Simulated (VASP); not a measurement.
# Nd4O in VASP: notebook

The runs below take Nd4O through relaxation of cell and atoms, single point, with PBE.

All numbers are computed with VASP 6.6.1; they aren't measurements. Logs are shortened: lines on timing, memory, paths and dates and some standing lists are left out, and cuts for length are marked.

## 1. The cell of the first run

The structure is cubic, space group Pm-3m (No. 221). Conventional cell: a = 5.127 Å, b = 5.127 Å, c = 5.127 Å, α = 90.00°, β = 90.00°, γ = 90.00°. Within 3.4 Å of Nd (site symmetry 4/mmm) lie 2 O at 2.56 Å. Nd (site symmetry m-3m) has 12 Nd at 3.63 Å and 8 O at 4.44 Å within 4.8 Å. Within 3.4 Å of O (site symmetry m-3m) lie 6 Nd at 2.56 Å.

The cell was generated, and may not be a known phase.

## 2. Relaxation of cell and atoms, PBE

The input, INCAR:

```
PREC = Accurate
ENCUT = 600
EDIFF = 1E-7
ISMEAR = 0
SIGMA = 0.1
LREAL = False
LASPH = True
NELM = 200
ALGO = Normal
ISIF = 3
LWAVE = False
LCHARG = False
GGA = PE
IBRION = 2
NSW = 100
EDIFFG = -0.01
GGA_COMPAT = False
NELMIN = 4
LMAXMIX = 6
```

The input, KPOINTS:

```
Automatic mesh
0
Gamma
  8 8 8
```

The input, POSCAR:

```
Nd4O
1.0
    5.1269313187      0.0000000000      0.0000000000
    0.0000000000      5.1269313187      0.0000000000
    0.0000000000      0.0000000000      5.1269313187
Nd O
4 1
Direct
    0.0000000000      0.5000000000      0.5000000000
    0.5000000000      0.0000000000      0.5000000000
    0.5000000000      0.5000000000      0.0000000000
    0.0000000000      0.0000000000      0.0000000000
    0.5000000000      0.5000000000      0.5000000000
```

Potentials or basis: VASP PAW PBE potentials, release 64 (Nd_3, O), 4f in core.

Launch:

```
$ cat potpaw_PBE.64/Nd_3/POTCAR potpaw_PBE.64/O/POTCAR > POTCAR
$ mpirun -np 1 vasp_std > vasp.out
```

OUTCAR:

```text
PREC = Accurate
   ENCUT = 600
   EDIFF = 1E-7
   ISMEAR = 0
   LREAL = False
   LASPH = True
   NELM = 200
   ISIF = 3
   GGA = PE
   IBRION = 2
   NSW = 100
   EDIFFG = -0.01
   NELMIN = 4

 ion  position               nearest neighbor table
   1  0.000  0.500  0.500-   5 2.56   5 2.56   4 3.63   2 3.63   3 3.63   4 3.63   2 3.63   4 3.63
                             4 3.63   2 3.63   3 3.63   3 3.63   3 3.63   2 3.63
   2  0.500  0.000  0.500-   5 2.56   5 2.56   4 3.63   1 3.63   3 3.63   4 3.63   1 3.63   3 3.63
                             3 3.63   3 3.63   1 3.63   4 3.63   4 3.63   1 3.63
   3  0.500  0.500  0.000-   5 2.56   5 2.56   4 3.63   1 3.63   1 3.63   2 3.63   2 3.63   2 3.63
                             4 3.63   2 3.63   1 3.63   4 3.63   1 3.63   4 3.63
   4  0.000  0.000  0.000-   1 3.63   2 3.63   3 3.63   1 3.63   2 3.63   1 3.63   3 3.63   1 3.63
                             2 3.63   3 3.63   2 3.63   3 3.63
   5  0.500  0.500  0.500-   1 2.56   2 2.56   3 2.56   3 2.56   2 2.56   1 2.56

  LATTYP: Found a simple cubic cell.
 ALAT       =     5.1269313187

  Lattice vectors:

 A1 = (   5.1269313187,   0.0000000000,   0.0000000000)
 A2 = (   0.0000000000,   5.1269313187,   0.0000000000)
 A3 = (   0.0000000000,   0.0000000000,   5.1269313187)

Analysis of symmetry for initial positions (statically):
=====================================================================
 Subroutine PRICEL returns:
 Original cell was already a primitive cell.

 Routine SETGRP: Setting up the symmetry group for a
 simple cubic supercell.

 Subroutine GETGRP returns: Found 48 space group operations
 (whereof 48 operations were pure point group operations)
 out of a pool of 48 trial point group operations.

The static configuration has the point symmetry O_h .

Analysis of symmetry for dynamics (positions and initial velocities):
=====================================================================
 Subroutine PRICEL returns:
 Original cell was already a primitive cell.

 Routine SETGRP: Setting up the symmetry group for a
 simple cubic supercell.

 Subroutine GETGRP returns: Found 48 space group operations
 (whereof 48 operations were pure point group operations)
 out of a pool of 48 trial point group operations.

The dynamic configuration has the point symmetry O_h .

 Subroutine INISYM returns: Found 48 space group operations
 (whereof 48 operations are pure point group operations),
 and found     1 'primitive' translations

----------------------------------------------------------------------------------------

                                     Primitive cell

  volume of cell :     134.7636

  direct lattice vectors                    reciprocal lattice vectors
     5.126931319  0.000000000  0.000000000     0.195048449  0.000000000  0.000000000
     0.000000000  5.126931319  0.000000000     0.000000000  0.195048449  0.000000000
     0.000000000  0.000000000  5.126931319     0.000000000  0.000000000  0.195048449

  length of vectors
     5.126931319  5.126931319  5.126931319     0.195048449  0.195048449  0.195048449

  position of ions in fractional coordinates (direct lattice)
     0.000000000  0.500000000  0.500000000
     0.500000000  0.000000000  0.500000000
     0.500000000  0.500000000  0.000000000
     0.000000000  0.000000000  0.000000000
     0.500000000  0.500000000  0.500000000

  ion indices of the primitive-cell ions
   primitive index   ion index
                 1           1
                 2           2
                 3           3
                 4           4
                 5           5

----------------------------------------------------------------------------------------

 KPOINTS: Automatic mesh

Automatic generation of k-mesh.
 Grid dimensions read from file:
[... 77 lines left out ...]
   NUPDOWN=      -1.0000    fix difference up-down
   EMIN   =  10.00;   EMAX   =-10.00  energy-range for DOS
   EFERMI =   0.00;   METHOD = LEGACY
   ISMEAR =     0;   SIGMA  =   0.10  broadening in eV -4-tet -1-fermi 0-gaus
   EFERMI_NEDOS =   21; number of points for ismear=-14 and -15
   IALGO  =     38    algorithm
   IMIX   =      4    mixing-type and parameters
     AMIX     =   0.40;   BMIX     =  1.00
     AMIX_MAG =   1.60;   BMIX_MAG =  1.00
  volume/ion in A,a.u.               =      26.95       181.89
  Fermi-wavevector in a.u.,A,eV,Ry     =   1.176361  2.223000 18.828089  1.383826
  Thomas-Fermi vector in A             =   2.312726
   LORBIT       =      0    0 simple, 1 ext, 2 COOP (PROOUT), +10 PAW based schemes
   GGA     = PE    functional components
   LHFCALC =     F    Hartree Fock is set to
   AEXX    =    0.0000 exact exchange contribution
   IVDW    =     0    specifies the selected vdW correction
   LEPSILON=     F    determine dielectric tensor
   LRPA    =     F    only Hartree local field effects (RPA)
 conjugate gradient relaxation of ions
 non-spin polarized calculation
 Gauss-broadening in eV      SIGMA  =   0.10
  energy-cutoff  :      600.00
  volume of cell :      134.76
 maximum number of plane-waves:      4632
 NGX is ok and might be reduce to    42

--------------------------------------- Ionic step        1  -------------------------------------------

 number of electron      49.9999991 magnetization

 Free energy of the ion-electron system (eV)
  ---------------------------------------------------
  ext. energy  EPLUGINS =         0.00000000
  ---------------------------------------------------
  free energy    TOTEN  =       -29.23004159 eV

  energy without entropy =      -29.20636477  energy(sigma->0) =      -29.21820318

------------------------ aborting loop because EDIFF is reached ----------------------------------------

  FORCE on cell =-STRESS in cart. coord.  units (eV):
  Direction    XX          YY          ZZ          XY          YZ          ZX
  --------------------------------------------------------------------------------------
  -------------------------------------------------------------------------------------
  Total        0.0843159      0.0843159      0.0843159     -0.0000000     -0.0000000      0.0000000
  in kB        1.0024150      1.0024150      1.0024150     -0.0000000     -0.0000000      0.0000000
  external PRESSURE =       1.0024150 kB  Pullay stress =       0.0000000 kB

 VOLUME and BASIS-vectors are now :
 -----------------------------------------------------------------------------
  energy-cutoff  :      600.00
  volume of cell :      134.76
      direct lattice vectors                 reciprocal lattice vectors
     5.126931319  0.000000000  0.000000000     0.195048449  0.000000000  0.000000000
     0.000000000  5.126931319  0.000000000     0.000000000  0.195048449  0.000000000
     0.000000000  0.000000000  5.126931319     0.000000000  0.000000000  0.195048449

 POSITION                                       TOTAL-FORCE (eV/Angst)
 -----------------------------------------------------------------------------------
      0.00000      2.56347      2.56347         0.000000      0.000000      0.000000
      2.56347      0.00000      2.56347         0.000000      0.000000      0.000000
      2.56347      2.56347      0.00000         0.000000      0.000000      0.000000
      0.00000      0.00000      0.00000         0.000000      0.000000      0.000000
      2.56347      2.56347      2.56347         0.000000      0.000000      0.000000
 -----------------------------------------------------------------------------------
    total drift:                                0.000000     -0.000000      0.000000

  FREE ENERGIE OF THE ION-ELECTRON SYSTEM (eV)
  ---------------------------------------------------
  free  energy   TOTEN  =       -29.2300415876 eV

  energy  without entropy=      -29.2063647697  energy(sigma->0) =      -29.21820318

--------------------------------------- Ionic step        2  -------------------------------------------

 number of electron      49.9999991 magnetization

 Free energy of the ion-electron system (eV)
  ---------------------------------------------------
  ext. energy  EPLUGINS =         0.00000000
  ---------------------------------------------------
  free energy    TOTEN  =       -29.23011044 eV

  energy without entropy =      -29.20638399  energy(sigma->0) =      -29.21824721

 E-fermi :   4.0150     XC(G=0): -10.1314

 val. band max:        4.0026768790   @ k =   0.5000   0.2500   0.0000
 cond. band min:       4.0201663767   @ k =   0.5000   0.3750   0.0000
 fundamental gap:      0.0174894977
 Fermi energy:         4.0150414828

 k-point     1 :       0.0000    0.0000    0.0000
  band No.  band energies     occupation
      1     -33.8789      2.00000
      2     -33.7059      2.00000
      3     -33.7059      2.00000
      4     -33.5548      2.00000
      5     -15.5432      2.00000
      6     -15.5432      2.00000
[... 781 lines left out ...]
     29       4.9763      0.00000
     30       5.3697      0.00000

 [... further k-points ...]

------------------------ aborting loop because EDIFF is reached ----------------------------------------

  FORCE on cell =-STRESS in cart. coord.  units (eV):
  Direction    XX          YY          ZZ          XY          YZ          ZX
  --------------------------------------------------------------------------------------
  -------------------------------------------------------------------------------------
  Total       -0.0262582     -0.0262582     -0.0262582      0.0000000     -0.0000000      0.0000000
  in kB       -0.3114182     -0.3114182     -0.3114182      0.0000000     -0.0000000      0.0000000
  external PRESSURE =      -0.3114182 kB  Pullay stress =       0.0000000 kB

 VOLUME and BASIS-vectors are now :
 -----------------------------------------------------------------------------
  energy-cutoff  :      600.00
  volume of cell :      135.09
      direct lattice vectors                 reciprocal lattice vectors
     5.131102203  0.000000000  0.000000000     0.194889901  0.000000000 -0.000000000
    -0.000000000  5.131102203  0.000000000    -0.000000000  0.194889901  0.000000000
     0.000000000 -0.000000000  5.131102203    -0.000000000 -0.000000000  0.194889901

 POSITION                                       TOTAL-FORCE (eV/Angst)
 -----------------------------------------------------------------------------------
     -0.00000      2.56555      2.56555         0.000000     -0.000000      0.000000
      2.56555      0.00000      2.56555        -0.000000     -0.000000      0.000000
      2.56555      2.56555      0.00000        -0.000000      0.000000      0.000000
      0.00000      0.00000      0.00000        -0.000000      0.000000      0.000000
      2.56555      2.56555      2.56555         0.000000     -0.000000      0.000000
 -----------------------------------------------------------------------------------
    total drift:                                0.000000     -0.000000      0.000000

  FREE ENERGIE OF THE ION-ELECTRON SYSTEM (eV)
  ---------------------------------------------------
  free  energy   TOTEN  =       -29.2301104416 eV

  energy  without entropy=      -29.2063839859  energy(sigma->0) =      -29.21824721

 reached required accuracy - stopping structural energy minimisation
```

Wall time 4.2 min (1 thread of Intel Xeon Platinum 8259CL at 2.50GHz (Skylake/Cascade Lake), shared host); peak memory 0.35 GiB.

What came out:

```
Free energy                           : -29.2301 eV
Relaxed volume                        : 27.02 Å³/atom
Relaxed cell                          : a = 5.131 Å, b = 5.131 Å, c = 5.131 Å, α = 90.00°, β = 90.00°, γ = 90.00°
Space group after relaxing (to 0.1 Å) : Pm-3m (No. 221)
Energy gained by relaxing             : 0.0 meV/atom
Ionic steps                           : 2
Pressure after relaxing               : 0.0 GPa
Band gap on the k mesh                : zero (bands 25 and 26 overlap by 2.75 eV)
```

Final structure:
```
Nd O
1.0
     5.13110    0.00000    0.00000
     0.00000    5.13110    0.00000
     0.00000    0.00000    5.13110
Nd O
4 1
Direct
  0.00000 0.50000 0.50000
  0.50000 0.00000 0.50000
  0.50000 0.50000 0.00000
  0.00000 0.00000 0.00000
  0.50000 0.50000 0.50000
```

Caveat: spin-orbit coupling is left out, which moves the levels of the heavy elements; the 4f electrons are frozen in the core, so they carry no moment and show no levels; the run has no spin polarisation. Spin polarisation is off, so any magnetic state and its effect on volume and gap are missing.

## 3. Single point, PBE

This run uses another cell than the first one: it holds 10 atoms, not 5.

The input, INCAR:

```
PREC = Accurate ; ENCUT = 600
EDIFF = 1E-6 ; ISMEAR = 0
SIGMA = 0.2 ; LREAL = F
LASPH = T ; NELM = 200
ALGO = Normal ; ISIF = 2
LWAVE = F ; LCHARG = T
GGA = PE ; LELF = T
LVHAR = T ; NBANDS = 61
GGA_COMPAT = F ; LMAXMIX = 6
```

The input, KPOINTS:

```
regular mesh
0
Gamma
  4 4 2
```

The input, POSCAR:

```
Nd4O
1.0
   -5.1166701010     -0.0000429980      0.0000609836
    0.0002033475      0.0001492111     -5.1222923762
   -0.0002458467    -10.2448638408      0.0003028600
Nd O
8 2
Direct
   -0.0000155155      0.4999491025      0.7500087986
    0.0000068423      0.4999996859      0.2500047427
    0.5000448287      0.5000427334      0.9999829228
    0.5001386163      0.4999770227      0.4999505065
    0.4999991831     -0.0000105779      0.7499791224
    0.5000854385      0.0000345900      0.2500285956
    0.9998823134      1.0000179713      1.0000557434
    0.9999278579      0.9999609398      0.5000248463
    0.4998981380      0.4999691416      0.7499946183
    0.5000322976      0.5000593908      0.2499701035
```

Potentials or basis: VASP PAW PBE potentials, release 64 (Nd_3, O), 4f in core.

Launch:

```
$ cat potpaw_PBE.64/Nd_3/POTCAR potpaw_PBE.64/O/POTCAR > POTCAR
$ mpirun -np 1 vasp_std > vasp.out
```

It took 8.6 min on 1 thread of Intel Xeon Platinum 8259CL at 2.50GHz (Skylake/Cascade Lake), shared host; peak memory 0.56 GiB.

Results (log left out):

- Free energy: -58.5557 eV
- Pressure: 0.2 GPa
- Largest force: 0.005 eV/Å
- Band gap on the k mesh: zero (bands 50 and 51 overlap by 1.73 eV)

Forces in eV/Å, atoms in the order of the input:
```
Nd   0.000  0.000 -0.001
Nd  -0.001  0.000  0.000
Nd   0.002 -0.001  0.001
Nd   0.003 -0.003  0.000
Nd   0.001 -0.001  0.000
Nd   0.002  0.001  0.000
Nd  -0.004  0.003  0.000
Nd  -0.003  0.002 -0.001
O   -0.002  0.000  0.000
O    0.000 -0.001  0.001
```

Levels at points of the mesh, in eV from the Fermi level:
| k point | band 46 | band 47 | band 48 | band 49 | band 50 | band 51 | band 52 | band 53 | band 54 | band 55 |
| --- | --- | --- | --- | --- | --- | --- | --- | --- | --- | --- |
| (0.00, 0.00, 0.00) | -1.48 | -1.48 | -1.48 | -0.87 | -0.42 | -0.28 | 0.38 | 0.39 | 0.97 | 0.98 |
| (0.50, 0.00, 0.00) | -0.42 | -0.28 | -0.25 | -0.24 | 0.35 | 0.36 | 0.36 | 0.38 | 0.38 | 0.49 |
| (0.00, 0.50, 0.00) | -0.42 | -0.28 | -0.25 | -0.25 | 0.36 | 0.37 | 0.37 | 0.38 | 0.39 | 0.49 |
| (0.50, 0.50, 0.00) | -0.43 | -0.25 | -0.24 | 0.35 | 0.36 | 0.36 | 0.49 | 0.86 | 0.87 | 1.28 |
| (0.00, 0.00, 0.50) | -1.60 | -1.19 | -1.19 | -0.88 | -0.88 | -0.88 | -0.88 | 0.80 | 0.80 | 1.92 |
| (0.50, 0.00, 0.50) | -0.45 | -0.03 | -0.03 | -0.01 | -0.01 | 0.15 | 0.15 | 0.37 | 0.37 | 0.42 |
| (0.00, 0.50, 0.50) | -0.45 | -0.03 | -0.03 | -0.01 | -0.01 | 0.14 | 0.14 | 0.36 | 0.36 | 0.43 |
| (0.50, 0.50, 0.50) | -0.84 | -0.83 | -0.83 | 0.86 | 0.86 | 0.95 | 0.95 | 0.96 | 0.96 | 1.46 |

Caveat: spin-orbit coupling is left out, which moves the levels of the heavy elements; the 4f electrons are frozen in the core, so they carry no moment and show no levels; the run has no spin polarisation. With open d or f shells a metallic result of PBE can be an artefact of self-interaction; +U or a hybrid may open a gap.

The gap in the log of VASP goes by the Fermi energy; the results here count the filled bands.